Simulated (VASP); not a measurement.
# BMoRh3 (Pm-3m) in VASP: relaxation of cell and atoms with PBE

Aim: the relaxation of cell and atoms of BMoRh3 with PBE.

Program: VASP 6.6.1. These are calculated values, not measurements. Logs are shortened: lines on timing, memory, paths and dates and some standing lists are left out, and cuts for length are marked.

**1. The cell of the first run**

The structure is cubic, space group Pm-3m (No. 221). Conventional cell: a = 4.040 Å, b = 4.040 Å, c = 4.040 Å, α = 90.00°, β = 90.00°, γ = 90.00°. Within 3.8 Å of Mo (site symmetry m-3m) lie 12 Rh at 2.86 Å and 8 B at 3.50 Å. B (site symmetry m-3m) has 6 Rh at 2.02 Å within 2.7 Å. Within 2.7 Å of Rh (site symmetry 4/mmm) lie 2 B at 2.02 Å.

**2. Relaxation of cell and atoms, PBE**

Input file INCAR:

```
PREC     = Accurate       # precision mode
ENCUT    = 500            # plane-wave cutoff, eV
EDIFF    = 1E-7           # SCF threshold, eV
ISMEAR   = -1             # smearing method
SIGMA    = 0.1            # smearing width, eV
LREAL    = False          # projectors in reciprocal space
LASPH    = True           # aspherical terms in the spheres
NELM     = 120            # most SCF steps
ALGO     = Normal         # electronic algorithm
ISIF     = 3              # what is computed and relaxed
LWAVE    = False          # write WAVECAR
LCHARG   = False          # write CHGCAR
GGA      = PE             # functional
IBRION   = 2              # ionic algorithm
NSW      = 60             # ionic steps
EDIFFG   = -0.03          # ionic threshold
GGA_COMPAT= False        
NELMIN   = 4
```

Input file KPOINTS:

```
regular mesh
0
Gamma
  5 5 5
```

Input file POSCAR:

```
BMoRh3
1.0
    4.0400000000      0.0000000000      0.0000000000
    0.0000000000      4.0400000000      0.0000000000
    0.0000000000      0.0000000000      4.0400000000
Mo B Rh
1 1 3
Direct
    0.0000000000      0.0000000000      0.0000000000
    0.5000000000      0.5000000000      0.5000000000
    0.5000000000      0.5000000000      0.0000000000
    0.0000000000      0.5000000000      0.5000000000
    0.5000000000      0.0000000000      0.5000000000
```

Potentials or basis: VASP PAW PBE potentials, release 64 (Mo_sv, B, Rh_pv).

Launch:

```bash
$ cat potpaw_PBE.64/Mo_sv/POTCAR potpaw_PBE.64/B/POTCAR potpaw_PBE.64/Rh_pv/POTCAR > POTCAR
$ mpirun -np 1 vasp_std > vasp.out
```

OUTCAR:

```text
PREC = Accurate
   ENCUT = 500
   EDIFF = 1E-7
   ISMEAR = -1
   LREAL = False
   LASPH = True
   NELM = 120
   ISIF = 3
   GGA = PE
   IBRION = 2
   NSW = 60
   EDIFFG = -0.03
   NELMIN = 4

 ion  position               nearest neighbor table
   1  0.000  0.000  0.000-   3 2.86   4 2.86   5 2.86   4 2.86   5 2.86   3 2.86   4 2.86   4 2.86
                             3 2.86   5 2.86   5 2.86   3 2.86
   2  0.500  0.500  0.500-   3 2.02   4 2.02   5 2.02   3 2.02   5 2.02   4 2.02
   3  0.500  0.500  0.000-   2 2.02   2 2.02   4 2.86   5 2.86   1 2.86   4 2.86   5 2.86   1 2.86
                             5 2.86   5 2.86   1 2.86   4 2.86   4 2.86   1 2.86
   4  0.000  0.500  0.500-   2 2.02   2 2.02   3 2.86   5 2.86   1 2.86   3 2.86   1 2.86   5 2.86
                             1 2.86   1 2.86   3 2.86   5 2.86   3 2.86   5 2.86
   5  0.500  0.000  0.500-   2 2.02   2 2.02   3 2.86   4 2.86   1 2.86   3 2.86   1 2.86   3 2.86
                             4 2.86   3 2.86   1 2.86   4 2.86   1 2.86   4 2.86

  LATTYP: Found a simple cubic cell.
 ALAT       =     4.0400000000

  Lattice vectors:

 A1 = (   4.0400000000,   0.0000000000,   0.0000000000)
 A2 = (   0.0000000000,   4.0400000000,   0.0000000000)
 A3 = (   0.0000000000,   0.0000000000,   4.0400000000)

Analysis of symmetry for initial positions (statically):
=====================================================================
 Subroutine PRICEL returns:
 Original cell was already a primitive cell.

 Routine SETGRP: Setting up the symmetry group for a
 simple cubic supercell.

 Subroutine GETGRP returns: Found 48 space group operations
 (whereof 48 operations were pure point group operations)
 out of a pool of 48 trial point group operations.

The static configuration has the point symmetry O_h .

Analysis of symmetry for dynamics (positions and initial velocities):
=====================================================================
 Subroutine PRICEL returns:
 Original cell was already a primitive cell.

 Routine SETGRP: Setting up the symmetry group for a
 simple cubic supercell.

 Subroutine GETGRP returns: Found 48 space group operations
 (whereof 48 operations were pure point group operations)
 out of a pool of 48 trial point group operations.

The dynamic configuration has the point symmetry O_h .

 Subroutine INISYM returns: Found 48 space group operations
 (whereof 48 operations are pure point group operations),
 and found     1 'primitive' translations

----------------------------------------------------------------------------------------

                                     Primitive cell

  volume of cell :      65.9393

  direct lattice vectors                    reciprocal lattice vectors
     4.040000000  0.000000000  0.000000000     0.247524752  0.000000000  0.000000000
     0.000000000  4.040000000  0.000000000     0.000000000  0.247524752  0.000000000
     0.000000000  0.000000000  4.040000000     0.000000000  0.000000000  0.247524752

  length of vectors
     4.040000000  4.040000000  4.040000000     0.247524752  0.247524752  0.247524752

  position of ions in fractional coordinates (direct lattice)
     0.000000000  0.000000000  0.000000000
     0.500000000  0.500000000  0.500000000
     0.500000000  0.500000000  0.000000000
     0.000000000  0.500000000  0.500000000
     0.500000000  0.000000000  0.500000000

  ion indices of the primitive-cell ions
   primitive index   ion index
                 1           1
                 2           2
                 3           3
                 4           4
                 5           5

----------------------------------------------------------------------------------------

 KPOINTS: regular mesh

Automatic generation of k-mesh.
 Grid dimensions read from file:
 generate k-points for:    5    5    5

 Generating k-lattice:

  Cartesian coordinates                     Fractional coordinates (reciprocal lattice)
     0.049504950  0.000000000  0.000000000     0.200000000  0.000000000  0.000000000
     0.000000000  0.049504950  0.000000000     0.000000000  0.200000000  0.000000000
     0.000000000  0.000000000  0.049504950     0.000000000  0.000000000  0.200000000

  Length of vectors
     0.049504950  0.049504950  0.049504950

  Shift w.r.t. Gamma in fractional coordinates (k-lattice)
     0.000000000  0.000000000  0.000000000

 Subroutine IBZKPT returns following result:
 ===========================================

 Found     10 irreducible k-points:

 Following reciprocal coordinates:
            Coordinates               Weight
  0.000000  0.000000  0.000000      1.000000
  0.200000  0.000000  0.000000      6.000000
  0.400000  0.000000  0.000000      6.000000
  0.200000  0.200000  0.000000     12.000000
  0.400000  0.200000  0.000000     24.000000
  0.400000  0.400000  0.000000     12.000000
  0.200000  0.200000  0.200000      8.000000
  0.400000  0.200000  0.200000     24.000000
  0.400000  0.400000  0.200000     24.000000
  0.400000  0.400000  0.400000      8.000000
   k-points           NKPTS =     10   k-points in BZ     NKDIM =     10   number of bands    NBANDS=     37
   number of dos      NEDOS =    301   number of ions     NIONS =      5
   total plane-waves  NPLWV =  27000
   dimension x,y,z NGX =    30 NGY =   30 NGZ =   30
   dimension x,y,z NGXF=    60 NGYF=   60 NGZF=   60
   ions per type =               1   1   3
   NGX,Y,Z   is equivalent  to a cutoff of  12.34, 12.34, 12.34 a.u.
   NGXF,Y,Z  is equivalent  to a cutoff of  24.69, 24.69, 24.69 a.u.
 SYSTEM =  unknown system
   PREC   = accura    normal or accurate (medium, high low for compatibility)
   ISTART =      0    job   : 0-new  1-cont  2-samecut
   ICHARG =      2    charge: 1-file 2-atom 10-const
   ISPIN  =      1    spin polarized calculation?
   LNONCOLLINEAR =      F non collinear calculations
   LSORBIT =      F    spin-orbit coupling
   LASPH  =      T    aspherical Exc in radial PAW
   ENCUT  =  500.0 eV  36.75 Ry    6.06 a.u.   7.37  7.37  7.37*2*pi/ulx,y,z
   NELM   =    120;   NELMIN=  4; NELMDL= -5     # of ELM steps
   EDIFF  = 0.1E-06   stopping-criterion for ELM
   LREAL  =      F    real-space projection
   EDIFFG = -.3E-01   stopping-criterion for IOM
   NSW    =     60    number of steps for IOM
   IBRION =      2    ionic relax: 0-MD 1-quasi-New 2-CG
   NFREE  =      1    steps in history (QN), initial steepest desc. (CG)
   ISIF   =      3    stress and relaxation
   ISYM   =      2    0-nonsym 1-usesym 2-fastsym
   POTIM  = 0.5000    time-step for ionic-motion
   TEBEG  =    0.0;   TEEND  =   0.0 temperature during run
   PSTRESS=    0.0 pullay stress
   NELECT =      62.0000    total number of electrons
   NUPDOWN=      -1.0000    fix difference up-down
   EMIN   =  10.00;   EMAX   =-10.00  energy-range for DOS
   EFERMI =   0.00;   METHOD = LEGACY
   ISMEAR =    -1;   SIGMA  =   0.10  broadening in eV -4-tet -1-fermi 0-gaus
   EFERMI_NEDOS =   21; number of points for ismear=-14 and -15
   IALGO  =     38    algorithm
   IMIX   =      4    mixing-type and parameters
     AMIX     =   0.40;   BMIX     =  1.00
     AMIX_MAG =   1.60;   BMIX_MAG =  1.00
  volume/ion in A,a.u.               =      13.19        89.00
  Fermi-wavevector in a.u.,A,eV,Ry     =   1.603826  3.030792 34.997711  2.572259
  Thomas-Fermi vector in A             =   2.700428
   LORBIT       =      0    0 simple, 1 ext, 2 COOP (PROOUT), +10 PAW based schemes
   GGA     = PE    functional components
   LHFCALC =     F    Hartree Fock is set to
   AEXX    =    0.0000 exact exchange contribution
   IVDW    =     0    specifies the selected vdW correction
   LEPSILON=     F    determine dielectric tensor
   LRPA    =     F    only Hartree local field effects (RPA)
 conjugate gradient relaxation of ions
 non-spin polarized calculation
  energy-cutoff  :      500.00
  volume of cell :       65.94
 maximum number of plane-waves:      1743
 NGX is ok and might be reduce to    30

--------------------------------------- Ionic step        1  -------------------------------------------

 number of electron      62.0000025 magnetization

 Free energy of the ion-electron system (eV)
  ---------------------------------------------------
  ext. energy  EPLUGINS =         0.00000000
  ---------------------------------------------------
  free energy    TOTEN  =       -39.10467882 eV

  energy without entropy =      -38.86217615  energy(sigma->0) =      -38.98342749

------------------------ aborting loop because EDIFF is reached ----------------------------------------

  FORCE on cell =-STRESS in cart. coord.  units (eV):
  Direction    XX          YY          ZZ          XY          YZ          ZX
  --------------------------------------------------------------------------------------
  -------------------------------------------------------------------------------------
  Total        2.6335828      2.6335828      2.6335828      0.0000000      0.0000000     -0.0000000
  in kB       63.9901983     63.9901983     63.9901983      0.0000000      0.0000000     -0.0000000
  external PRESSURE =      63.9901983 kB  Pullay stress =       0.0000000 kB

 VOLUME and BASIS-vectors are now :
 -----------------------------------------------------------------------------
  energy-cutoff  :      500.00
  volume of cell :       65.94
      direct lattice vectors                 reciprocal lattice vectors
     4.040000000  0.000000000  0.000000000     0.247524752  0.000000000  0.000000000
     0.000000000  4.040000000  0.000000000     0.000000000  0.247524752  0.000000000
     0.000000000  0.000000000  4.040000000     0.000000000  0.000000000  0.247524752
[... 40 lines left out ...]
 POSITION                                       TOTAL-FORCE (eV/Angst)
 -----------------------------------------------------------------------------------
      0.00000      0.00000      0.00000        -0.000000      0.000000      0.000000
      2.07133      2.07133      2.07133        -0.000000     -0.000000      0.000000
      2.07133      2.07133      0.00000        -0.000000      0.000000      0.000000
      0.00000      2.07133      2.07133         0.000000      0.000000      0.000000
      2.07133      0.00000      2.07133        -0.000000      0.000000      0.000000
 -----------------------------------------------------------------------------------
    total drift:                                0.000000      0.000000     -0.000000

  FREE ENERGIE OF THE ION-ELECTRON SYSTEM (eV)
  ---------------------------------------------------
  free  energy   TOTEN  =       -39.0194456564 eV

  energy  without entropy=      -38.7564134174  energy(sigma->0) =      -38.88792954

--------------------------------------- Ionic step        3  -------------------------------------------

 number of electron      62.0000043 magnetization

 Free energy of the ion-electron system (eV)
  ---------------------------------------------------
  ext. energy  EPLUGINS =         0.00000000
  ---------------------------------------------------
  free energy    TOTEN  =       -39.13787417 eV

  energy without entropy =      -38.88854082  energy(sigma->0) =      -39.01320750

 E-fermi :  10.8851     XC(G=0): -13.2490

 val. band max:       10.8428390091   @ k =   0.4000   0.4000   0.0000
 cond. band min:      10.9477459303   @ k =   0.4000   0.2000   0.2000
 fundamental gap:      0.1049069212
 Fermi energy:        10.8850766608

 k-point     1 :       0.0000    0.0000    0.0000
  band No.  band energies     occupation
      1     -50.7670      2.00000
      2     -36.2779      2.00000
      3     -36.2779      2.00000
      4     -36.2779      2.00000
      5     -35.7853      2.00000
      6     -35.7853      2.00000
[... 411 lines left out ...]
 POSITION                                       TOTAL-FORCE (eV/Angst)
 -----------------------------------------------------------------------------------
      0.00000      0.00000      0.00000        -0.000000     -0.000000      0.000000
      2.03751      2.03751      2.03751        -0.000000     -0.000000      0.000000
      2.03751      2.03751      0.00000        -0.000000     -0.000000      0.000000
      0.00000      2.03751      2.03751         0.000000     -0.000000      0.000000
      2.03751      0.00000      2.03751        -0.000000      0.000000      0.000000
 -----------------------------------------------------------------------------------
    total drift:                                0.000000      0.000000     -0.000000

  FREE ENERGIE OF THE ION-ELECTRON SYSTEM (eV)
  ---------------------------------------------------
  free  energy   TOTEN  =       -39.1378741672 eV

  energy  without entropy=      -38.8885408232  energy(sigma->0) =      -39.01320750

 reached required accuracy - stopping structural energy minimisation
```

Run time: 92 s. Hardware: 1 thread of Intel Xeon (Emerald Rapids), shared host; peak memory 0.18 GiB.

What came out:

```
Free energy                           : -39.1379 eV
Relaxed volume                        : 13.53 Å³/atom
Relaxed cell                          : a = 4.075 Å, b = 4.075 Å, c = 4.075 Å, α = 90.00°, β = 90.00°, γ = 90.00°
Space group after relaxing (to 0.1 Å) : Pm-3m (No. 221)
Energy gained by relaxing             : 6.6 meV/atom
Ionic steps                           : 3
Pressure after relaxing               : -0.1 GPa
Band gap on the k mesh                : zero (bands 31 and 32 overlap by 0.62 eV)
```

The path:
| step | energy change (eV) | largest force (eV/Å) | pressure (GPa) | volume (Å³) |
| --- | --- | --- | --- | --- |
| 1 | 0.0000 | 0.0000 | 6.40 | 65.94 |
| 2 | 0.0852 | 0.0000 | -10.47 | 71.09 |
| 3 | -0.0332 | 0.0000 | -0.09 | 67.67 |

Final structure:
```
CELL_PARAMETERS angstrom
4.07502 0.00000 0.00000
0.00000 4.07502 0.00000
0.00000 0.00000 4.07502
ATOMIC_POSITIONS crystal
Mo 0.00000 0.00000 0.00000
B 0.50000 0.50000 0.50000
Rh 0.50000 0.50000 0.00000
Rh 0.00000 0.50000 0.50000
Rh 0.50000 0.00000 0.50000
```

Levels at points of the mesh, in eV from the Fermi level:
```
           k point  band 28  band 29  band 30  band 31  band 32  band 33  band 34  band 35
(0.00, 0.00, 0.00)    -1.39    -0.19    -0.17    -0.17    -0.17     0.91     0.91     1.81
```

The gap in the log of VASP goes by the Fermi energy; the results here count the filled bands.